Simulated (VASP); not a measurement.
# Mg15CO16 (a cell with a defect) in VASP: further runs

Aim: see how the results for Mg15CO16 (a cell with a defect) move with the level of theory and the settings. Levels: PBE, r2SCAN. Tasks: single point.

All numbers are computed with VASP 6.6.1; they aren't measurements. Logs are shortened: lines on timing, memory, paths and dates and some standing lists are left out, and cuts for length are marked.

### Step 1. The cell of the first run

The cell holds a defect, 32 atoms: a = 7.369 Å, b = 7.369 Å, c = 7.369 Å, α = 109.47°, β = 109.47°, γ = 109.47°.

### Step 2. Single point, PBE

The input, INCAR:

```
  PREC = Accurate
  ENCUT = 520
  EDIFF = 1E-6
  ISMEAR = -1
  SIGMA = 0.01
  LREAL = Auto
  LASPH = T
  NELM = 120
  ALGO = Normal
  ISIF = 2
  LWAVE = F
  LCHARG = T
  GGA = PE
  LELF = T
  LVHAR = T
  NBANDS = 87
  GGA_COMPAT = F
```

The input, KPOINTS:

```
regular mesh
0
Gamma
  1 1 1
```

The input, POSCAR:

```
Mg15CO16
1.0
   -4.2543812303      4.2543812303      4.2543812303
    4.2543812303     -4.2543812303      4.2543812303
    4.2543812303      4.2543812303     -4.2543812303
Mg C O
15 1 16
Direct
   -0.0108607504     -0.0002999072      0.0092882339
   -0.0127614893      0.2534763576      0.7406841022
    0.0131511758      0.4996129355      0.4851870539
    0.0079673234      0.7441196861      0.2521216116
    0.2489567346     -0.0010559350      0.7487213615
    0.2462171670      0.2551087968      0.4903656430
    0.2333820081      0.7457605392     -0.0131748433
    0.4890491100     -0.0004756987      0.5091987813
    0.5115185632      0.2534673333      0.2649555577
    0.5130671323      0.4996167525     -0.0147282326
    0.4907208552      0.7441233759      0.7348733013
    0.7496304747      0.0002874760      0.2493969720
    0.7634676122      0.2551105658      0.0076175651
    0.7492804661      0.4996116206      0.7490571799
    0.7576756015      0.7457690195      0.5111120184
    0.2982719779      0.4996260686      0.2001043818
   -0.0081661045     -0.0003759137      0.5065212417
   -0.0218781234      0.2269328891      0.2475380361
   -0.0192390064      0.4996175612     -0.0237034731
    0.0045799858      0.7669221733      0.7610729945
    0.2486643806     -0.0003838893      0.2496800944
    0.2727254039      0.3092850982      0.0352883845
    0.2462430262      0.4996193207      0.7441507939
    0.2508002516      0.7723016924      0.5202242572
    0.4918286885     -0.0003853575      0.0065159006
    0.4941815749      0.2480661598      0.7526158193
    0.5220467736      0.4996180931      0.5175765470
    0.4630635285      0.6899646190      0.2256283652
    0.7486621923     -0.0003823206      0.7496779518
    0.7372771155      0.2323171928      0.4937665062
    0.7541907218      0.4996196433      0.2520989336
    0.7457294056      0.7511670956      0.0041675296
```

Potentials or basis: VASP PAW PBE potentials, release 64 (Mg, C, O).

The run is started by

```console
$ cat potpaw_PBE.64/Mg/POTCAR potpaw_PBE.64/C/POTCAR potpaw_PBE.64/O/POTCAR > POTCAR
$ mpirun -np 1 vasp_gam > vasp.out
```

OUTCAR:

```text
PREC = Accurate
   ENCUT = 520
   EDIFF = 1E-6
   ISMEAR = -1
   LREAL = Auto
   LASPH = T
   NELM = 120
   ISIF = 2
   GGA = PE

 ion  position               nearest neighbor table
   1  0.989  1.000  0.009-  18 2.03  32 2.07  20 2.12  21 2.13  29 2.13  22 2.42  12 2.89   6 2.90
                            13 2.90  15 3.00   7 3.00   4 3.00  11 3.00  14 3.01   5 3.13   9 3.14
   2  0.987  0.253  0.741-  30 2.03  19 2.08  17 2.10  23 2.14  29 2.14  22 2.26  16 2.82  14 2.91
                            12 2.96  13 2.96   7 2.96   8 3.00   3 3.03  15 3.06   6 3.06   5 3.11
   3  0.013  0.500  0.485-  18 2.04  24 2.04  23 2.10  31 2.10  30 2.35  20 2.35  13 2.87  11 2.87
                             6 2.87   4 2.87  12 3.01   5 3.01  15 3.03   9 3.03   2 3.03   7 3.03
   4  0.008  0.744  0.252-  24 2.07  19 2.11  31 2.12  21 2.12  32 2.20  17 2.24   3 2.87   8 2.90
                            13 2.94   7 2.96  10 2.98   5 2.99   1 3.00  14 3.03  15 3.06   6 3.08
   5  0.249  0.999  0.749-  24 1.94  20 2.08  26 2.09  25 2.13  17 2.13  22 2.45   8 2.89  15 2.96
                             7 2.96  11 2.99   4 2.99   3 3.01  10 3.02  13 3.10   6 3.10   9 3.11
   6  0.246  0.255  0.490-  18 2.07  27 2.11  23 2.12  21 2.12  26 2.20  17 2.24   3 2.87   1 2.90
                            11 2.94   9 2.96  10 2.98  12 2.99   8 3.00  14 3.03   2 3.06   4 3.08
   7  0.233  0.746  0.987-  20 2.03  19 2.08  25 2.10  23 2.14  21 2.14  28 2.26  16 2.82  14 2.91
                             5 2.96   4 2.96   2 2.96   1 3.00   3 3.03   9 3.06  11 3.06  12 3.11
   8  0.489  1.000  0.509-  24 2.03  26 2.07  30 2.12  21 2.13  29 2.13  28 2.42   5 2.89  11 2.90
                             4 2.90   9 3.00   2 3.00   6 3.00  13 3.00  14 3.01  12 3.13   7 3.14
   9  0.512  0.253  0.265-  30 2.03  27 2.08  25 2.10  31 2.14  21 2.14  22 2.26  16 2.82  14 2.91
                            12 2.96   6 2.96  15 2.96   8 3.00   3 3.03   7 3.06  13 3.06   5 3.11
  10  0.513  0.500  0.985-  32 1.99  26 1.99  22 2.09  28 2.09  23 2.17  31 2.17  16 2.58  14 2.84
                             4 2.98  11 2.98   6 2.98  13 2.98  12 3.02   5 3.02   2 3.17   7 3.17
  11  0.491  0.744  0.735-  24 2.07  27 2.11  23 2.12  29 2.12  32 2.20  25 2.24   3 2.87   8 2.90
                             6 2.94  15 2.96  10 2.98   5 2.99   1 3.00  14 3.03   7 3.06  13 3.08
  12  0.750  0.000  0.249-  18 1.94  30 2.08  32 2.09  17 2.13  25 2.13  28 2.45   1 2.89   2 2.96
                             9 2.96   6 2.99  13 2.99   3 3.01  10 3.02   4 3.10  11 3.10  15 3.11
  13  0.763  0.255  0.008-  18 2.07  19 2.11  31 2.12  29 2.12  26 2.20  25 2.24   3 2.87   1 2.90
                             4 2.94   2 2.96  10 2.98  12 2.99   8 3.00  14 3.03   9 3.06  11 3.08
  14  0.749  0.500  0.749-  19 1.95  27 1.95  26 2.17  32 2.17  30 2.17  20 2.17  10 2.84   2 2.91
                             7 2.91   9 2.91  15 2.91   8 3.01   1 3.01  13 3.03   6 3.03   4 3.03
  15  0.758  0.746  0.511-  20 2.03  27 2.08  17 2.10  31 2.14  29 2.14  28 2.26  16 2.82  14 2.91
                             5 2.96  11 2.96   9 2.96   1 3.00   3 3.03   2 3.06   4 3.06  12 3.11
  16  0.298  0.500  0.200-  28 1.42  22 1.42  10 2.58  15 2.82   9 2.82   7 2.82   2 2.82
  17  0.992  1.000  0.507-  15 2.10   2 2.10  12 2.13   5 2.13   6 2.24   4 2.24
  18  0.978  0.227  0.248-  12 1.94   1 2.03   3 2.04   6 2.07  13 2.07
  19  0.981  0.500  0.976-  14 1.95   2 2.08   7 2.08   4 2.11  13 2.11
  20  0.005  0.767  0.761-  15 2.03   7 2.03   5 2.08   1 2.12  14 2.17   3 2.35
  21  0.249  1.000  0.250-   6 2.12   4 2.12   8 2.13   1 2.13   7 2.14   9 2.14
  22  0.273  0.309  0.035-  16 1.42  10 2.09   9 2.26   2 2.26   1 2.42   5 2.45
  23  0.246  0.500  0.744-   3 2.10  11 2.12   6 2.12   7 2.14   2 2.14  10 2.17
  24  0.251  0.772  0.520-   5 1.94   8 2.03   3 2.04  11 2.07   4 2.07
  25  0.492  1.000  0.007-   9 2.10   7 2.10   5 2.13  12 2.13  11 2.24  13 2.24
  26  0.494  0.248  0.753-  10 1.99   8 2.07   5 2.09  14 2.17  13 2.20   6 2.20
  27  0.522  0.500  0.518-  14 1.95   9 2.08  15 2.08   6 2.11  11 2.11
  28  0.463  0.690  0.226-  16 1.42  10 2.09   7 2.26  15 2.26   8 2.42  12 2.45
  29  0.749  1.000  0.750-  13 2.12  11 2.12   8 2.13   1 2.13  15 2.14   2 2.14
  30  0.737  0.232  0.494-   9 2.03   2 2.03  12 2.08   8 2.12  14 2.17   3 2.35
  31  0.754  0.500  0.252-   3 2.10   4 2.12  13 2.12  15 2.14   9 2.14  10 2.17
  32  0.746  0.751  0.004-  10 1.99   1 2.07  12 2.09  14 2.17   4 2.20  11 2.20

  LATTYP: Found a body centered cubic cell.
 ALAT       =     8.5087624606

  Lattice vectors:

 A1 = (  -4.2543812303,   4.2543812303,   4.2543812303)
 A2 = (   4.2543812303,  -4.2543812303,   4.2543812303)
 A3 = (   4.2543812303,   4.2543812303,  -4.2543812303)

Analysis of symmetry for initial positions (statically):
=====================================================================
 Subroutine PRICEL returns:
 Original cell was already a primitive cell.

 Routine SETGRP: Setting up the symmetry group for a
 body centered cubic supercell.

 Subroutine GETGRP returns: Found  1 space group operations
 (whereof  1 operations were pure point group operations)
 out of a pool of 48 trial point group operations.

The static configuration has the point symmetry C_1 .

Analysis of symmetry for dynamics (positions and initial velocities):
=====================================================================
 Subroutine PRICEL returns:
 Original cell was already a primitive cell.

 Routine SETGRP: Setting up the symmetry group for a
 body centered cubic supercell.

 Subroutine GETGRP returns: Found  1 space group operations
 (whereof  1 operations were pure point group operations)
 out of a pool of 48 trial point group operations.

The dynamic configuration has the point symmetry C_1 .

 Subroutine INISYM returns: Found  1 space group operations
[... 91 lines left out ...]
 Grid dimensions read from file:
 generate k-points for:    1    1    1

 Generating k-lattice:

  Cartesian coordinates                     Fractional coordinates (reciprocal lattice)
     0.000000000  0.117525904  0.117525904     1.000000000  0.000000000  0.000000000
     0.117525904  0.000000000  0.117525904     0.000000000  1.000000000  0.000000000
     0.117525904  0.117525904  0.000000000     0.000000000  0.000000000  1.000000000

  Length of vectors
     0.166206727  0.166206727  0.166206727

  Shift w.r.t. Gamma in fractional coordinates (k-lattice)
     0.000000000  0.000000000  0.000000000

 Subroutine IBZKPT returns following result:
 ===========================================

 Found      1 irreducible k-points:

 Following reciprocal coordinates:
            Coordinates               Weight
  0.000000  0.000000  0.000000      1.000000
   k-points           NKPTS =      1   k-points in BZ     NKDIM =      1   number of bands    NBANDS=     87
   number of dos      NEDOS =    301   number of ions     NIONS =     32
   total plane-waves  NPLWV = 175616
   dimension x,y,z NGX =    56 NGY =   56 NGZ =   56
   dimension x,y,z NGXF=   112 NGYF=  112 NGZF=  112
   ions per type =              15   1  16
   NGX,Y,Z   is equivalent  to a cutoff of  12.63, 12.63, 12.63 a.u.
   NGXF,Y,Z  is equivalent  to a cutoff of  25.27, 25.27, 25.27 a.u.
 SYSTEM =  unknown system
   PREC   = accura    normal or accurate (medium, high low for compatibility)
   ISTART =      0    job   : 0-new  1-cont  2-samecut
   ICHARG =      2    charge: 1-file 2-atom 10-const
   ISPIN  =      1    spin polarized calculation?
   LNONCOLLINEAR =      F non collinear calculations
   LSORBIT =      F    spin-orbit coupling
   LASPH  =      T    aspherical Exc in radial PAW
   ENCUT  =  520.0 eV  38.22 Ry    6.18 a.u.  13.70 13.70 13.70*2*pi/ulx,y,z
   NELM   =    120;   NELMIN=  2; NELMDL= -5     # of ELM steps
   EDIFF  = 0.1E-05   stopping-criterion for ELM
   LREAL  =      T    real-space projection
   EDIFFG = 0.1E-04   stopping-criterion for IOM
   NSW    =      0    number of steps for IOM
   IBRION =     -1    ionic relax: 0-MD 1-quasi-New 2-CG
   NFREE  =      0    steps in history (QN), initial steepest desc. (CG)
   ISIF   =      2    stress and relaxation
   ISYM   =      2    0-nonsym 1-usesym 2-fastsym
   POTIM  = 0.5000    time-step for ionic-motion
   TEBEG  =    0.0;   TEEND  =   0.0 temperature during run
   PSTRESS=    0.0 pullay stress
   NELECT =     130.0000    total number of electrons
   NUPDOWN=      -1.0000    fix difference up-down
   EMIN   =  10.00;   EMAX   =-10.00  energy-range for DOS
   EFERMI =   0.00;   METHOD = LEGACY
   ISMEAR =    -1;   SIGMA  =   0.01  broadening in eV -4-tet -1-fermi 0-gaus
   EFERMI_NEDOS =   21; number of points for ismear=-14 and -15
   IALGO  =     38    algorithm
   IMIX   =      4    mixing-type and parameters
     AMIX     =   0.40;   BMIX     =  1.00
     AMIX_MAG =   1.60;   BMIX_MAG =  1.00
  volume/ion in A,a.u.               =       9.63        64.96
  Fermi-wavevector in a.u.,A,eV,Ry     =   1.228003  2.320590 20.517479  1.507992
  Thomas-Fermi vector in A             =   2.362945
   LORBIT       =      0    0 simple, 1 ext, 2 COOP (PROOUT), +10 PAW based schemes
   GGA     = PE    functional components
   LHFCALC =     F    Hartree Fock is set to
   AEXX    =    0.0000 exact exchange contribution
   IVDW    =     0    specifies the selected vdW correction
   LEPSILON=     F    determine dielectric tensor
   LRPA    =     F    only Hartree local field effects (RPA)
 non-spin polarized calculation
  energy-cutoff  :      520.00
  volume of cell :      308.01
 maximum number of plane-waves:      4196
 NGX is ok and might be reduce to    54

 number of electron     130.0000001 magnetization

 Free energy of the ion-electron system (eV)
  ---------------------------------------------------
  ext. energy  EPLUGINS =         0.00000000
  ---------------------------------------------------
  free energy    TOTEN  =      -188.95133413 eV

  energy without entropy =     -188.95133413  energy(sigma->0) =     -188.95133413

 E-fermi :   4.7453     XC(G=0): -10.8851

 val. band max:        4.4489064724   @ k =   0.0000   0.0000   0.0000
 cond. band min:       7.2743393051   @ k =   0.0000   0.0000   0.0000
 fundamental gap:      2.8254328326
 Fermi energy:         4.7453321589

 k-point     1 :       0.0000    0.0000    0.0000
  band No.  band energies     occupation
      1     -17.6603      2.00000
      2     -15.5509      2.00000
      3     -13.9889      2.00000
      4     -13.1749      2.00000
      5     -13.1472      2.00000
      6     -13.1078      2.00000
[... 69 lines left out ...]
     76      12.0841      0.00000
     77      12.1740      0.00000
 [bands above 77 left out]

------------------------ aborting loop because EDIFF is reached ----------------------------------------

  FORCE on cell =-STRESS in cart. coord.  units (eV):
  Direction    XX          YY          ZZ          XY          YZ          ZX
  --------------------------------------------------------------------------------------
  -------------------------------------------------------------------------------------
  Total        2.6014826      8.3392972      2.6071690     -0.0017564      0.0017489     -3.3500088
  in kB       13.5320098     43.3781307     13.5615886     -0.0091363      0.0090974    -17.4255832
  external PRESSURE =      23.4905764 kB  Pullay stress =       0.0000000 kB

 VOLUME and BASIS-vectors are now :
 -----------------------------------------------------------------------------
  energy-cutoff  :      520.00
  volume of cell :      308.01
      direct lattice vectors                 reciprocal lattice vectors
    -4.254381230  4.254381230  4.254381230     0.000000000  0.117525904  0.117525904
     4.254381230 -4.254381230  4.254381230     0.117525904  0.000000000  0.117525904
     4.254381230  4.254381230 -4.254381230     0.117525904  0.117525904  0.000000000

 POSITION                                       TOTAL-FORCE (eV/Angst)
 -----------------------------------------------------------------------------------
      0.08445     -0.00541      8.42177        -0.053827     -0.000269     -0.062936
      0.02945      6.27286      2.12732        -0.079370     -0.070245     -0.002237
      4.13376     -0.00542      0.11732         0.034598     -0.000629     -0.034327
      4.20449     -2.05925      2.12704         0.069184     -0.049766     -0.010995
      6.37608     -0.00539      2.12370        -0.005212      0.000624      0.013489
      2.12403      2.04837      0.04663         0.011499      0.049649     -0.069477
[... 24 lines left out ...]
     -0.01052      2.15557      4.26166        -0.008962      0.025022      0.008784
      0.04086     -0.00540      6.35064        -0.022251      0.000025     -0.016750
 -----------------------------------------------------------------------------------
    total drift:                               -0.005666      0.015614      0.011135

  FREE ENERGIE OF THE ION-ELECTRON SYSTEM (eV)
  ---------------------------------------------------
  free  energy   TOTEN  =      -188.9513341265 eV

  energy  without entropy=     -188.9513341265  energy(sigma->0) =     -188.95133413
```

Run time: 69 s. Hardware: 1 thread of Intel Xeon (Emerald Rapids), shared host; peak memory 0.4 GiB.

What came out:

* Free energy: -188.9513 eV
* Pressure: 2.3 GPa
* Largest force: 0.279 eV/Å
* Band gap on the k mesh: 2.83 eV

Forces on the atoms (eV/Å):
```
Mg  -0.054  0.000 -0.063
Mg  -0.079 -0.070 -0.002
Mg   0.035 -0.001 -0.034
Mg   0.069 -0.050 -0.011
Mg  -0.005  0.001  0.013
Mg   0.011  0.050 -0.069
Mg   0.003 -0.070  0.078
Mg   0.063  0.000  0.055
Mg  -0.080  0.069 -0.002
Mg  -0.090 -0.001  0.090
Mg   0.069  0.049 -0.011
Mg  -0.013  0.001  0.006
Mg   0.011 -0.050 -0.070
Mg   0.002  0.002 -0.001
Mg   0.002  0.070  0.079
C   -0.106 -0.001  0.104
O    0.026 -0.001 -0.024
O   -0.029  0.000  0.180
O   -0.005  0.230  0.004
O    0.022  0.001  0.018
O   -0.007  0.001  0.008
O    0.111  0.001 -0.255
O   -0.009 -0.026  0.008
O   -0.180  0.000  0.028
O    0.026 -0.001 -0.024
O    0.016  0.000  0.021
O   -0.006 -0.228  0.006
O    0.256  0.000 -0.110
O   -0.007  0.002  0.008
O   -0.020 -0.001 -0.022
O   -0.009  0.025  0.009
O   -0.022  0.000 -0.017
```

Stress tensor (GPa, compression positive):
```
 1.35  0.00 -1.74
 0.00  4.34  0.00
-1.74  0.00  1.36
```

Caveat: the k points lie up to 1.04 Å⁻¹ apart.

### Step 3. Single point, r2SCAN

POSCAR is that of step 2.

The input, INCAR.step1:

```
SYSTEM = Mg15CO16
ALGO = Normal ; EDIFF = 1E-5
ENCUT = 580 ; GGA = PE
GGA_COMPAT = .FALSE. ; ISMEAR = -1
LASPH = .TRUE. ; LCHARG = .FALSE.
LREAL = Auto ; LWAVE = .TRUE.
NBANDS = 87 ; NELM = 120
PREC = Accurate ; SIGMA = 0.01
```

The input, INCAR.step2:

```
SYSTEM = Mg15CO16
ALGO = Normal ; EDIFF = 1E-6
ENCUT = 580 ; GGA_COMPAT = .FALSE.
ISIF = 2 ; ISMEAR = -1
ISTART = 1 ; LASPH = .TRUE.
LCHARG = .FALSE. ; LMIXTAU = .TRUE.
LREAL = Auto ; LWAVE = .FALSE.
METAGGA = R2SCAN ; NBANDS = 87
NELM = 120 ; PREC = Accurate
SIGMA = 0.01
```

The input, KPOINTS:

```
Automatic mesh
0
Gamma
  1 1 1
  0.25 0.25 0.25
```

Potentials or basis: VASP PAW PBE potentials, release 64 (Mg, C, O).

The run is started by

```console
$ cat potpaw_PBE.64/Mg/POTCAR potpaw_PBE.64/C/POTCAR potpaw_PBE.64/O/POTCAR > POTCAR
$ cp INCAR.step1 INCAR
$ mpirun -np 1 vasp_std > vasp.out
$ cp INCAR.step2 INCAR
$ mpirun -np 1 vasp_std > vasp.out
```

Run time: 7.1 min. Hardware: 1 thread of Intel Xeon 8481C, shared host; peak memory 0.55 GiB.

Results (log left out):

```
Free energy            : -254.2645 eV
Pressure               : -3.1 GPa
Largest force          : 0.154 eV/Å
Band gap on the k mesh : 2.97 eV
```

Forces on the atoms (eV/Å):
```
Mg   0.026  0.000 -0.076
Mg   0.010 -0.057 -0.011
Mg  -0.032  0.006  0.031
Mg  -0.003  0.010 -0.003
Mg  -0.116 -0.005 -0.005
Mg   0.004 -0.010  0.003
Mg   0.012 -0.057 -0.013
Mg   0.079  0.000 -0.026
Mg   0.009  0.060 -0.011
Mg   0.012  0.003 -0.015
Mg  -0.004 -0.011 -0.004
Mg   0.003 -0.010  0.114
Mg   0.004  0.010  0.002
Mg   0.003 -0.017 -0.008
Mg   0.013  0.059 -0.012
C    0.048  0.000 -0.047
O    0.018  0.001 -0.017
O   -0.007  0.001 -0.099
O   -0.017 -0.103  0.017
O    0.017  0.001  0.004
O    0.007  0.002 -0.005
O   -0.135  0.001  0.072
O   -0.003  0.003  0.004
O    0.100  0.001  0.009
O    0.018  0.001 -0.017
O    0.026  0.001  0.002
O   -0.017  0.105  0.017
O   -0.072  0.001  0.136
O    0.007  0.002 -0.005
O   -0.003  0.001 -0.016
O   -0.004  0.000  0.004
O   -0.002  0.001 -0.025
```

Stress tensor (GPa, compression positive):
```
-4.23  0.00 -1.95
 0.00 -0.80  0.00
-1.95  0.00 -4.23
```

Levels at points of the mesh, in eV from the valence-band top:
```csv
k point,band 63,band 64,band 65,band 66,band 67,band 68
"(0.25, 0.25, 0.25)",-2.16,-2.13,0.00,2.97,4.90,5.04
```

Caveat: the k points lie up to 1.04 Å⁻¹ apart; the PAW data sets were made with another functional, which shifts forces and pressure a little.
